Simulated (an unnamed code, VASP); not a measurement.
## BN: VASP beside the unnamed code

```
CELL_PARAMETERS angstrom
2.45700 0.00000 0.00000
-1.22850 2.12782 0.00000
0.00000 0.00000 28.00000
ATOMIC_POSITIONS crystal
B 0.33333 0.66667 0.50766
N 0.66667 0.33333 0.49234
```

Alike in both runs: task single point; functional r2SCAN; k mesh 12 × 12 × 1; occupations gaussian, width 0.02 eV; no spin polarisation.

|  | VASP | unnamed code |
| --- | --- | --- |
| version | VASP 6.6.1 | unnamed code |
| potentials or method | VASP PAW PBE potentials, release 64 (B, N), cutoff 580 eV | scalar-relativistic, plane waves, PAW |
| valence electrons in the cell | 8 | 8 |

The unnamed code gave:

- gap on the k mesh at the Fermi level (eV): 3.07
- least direct gap on the mesh (eV): 3.07
- rms of the force components (eV/Å): 3.819

Q: Estimate VASP's values.

A: gap on the k mesh at the Fermi level (eV): 3.07; least direct gap on the mesh (eV): 3.07; rms of the force components (eV/Å): 3.808.

VASP's potentials were made for PBE, not for r2SCAN. Atom by atom the forces differ by 0.012 eV/Å (rms over components). With one functional, cell and mesh, what is left measures potentials, basis and numerics.

How long it took:

- unnamed code: 2.5 s of wall time on 4 threads of an Arm Neoverse V1, started by `dft run input.yaml --threads 4 --pin off --max-ram 12288MiB --backend cpu --events-out ev --progress --plain --runs-dir out`.

Each time is that of a single run on a host shared with other jobs, which can slow it. A run may also have computed things that aren't shown. The unnamed code was a development build. These times show the scale of the cost.
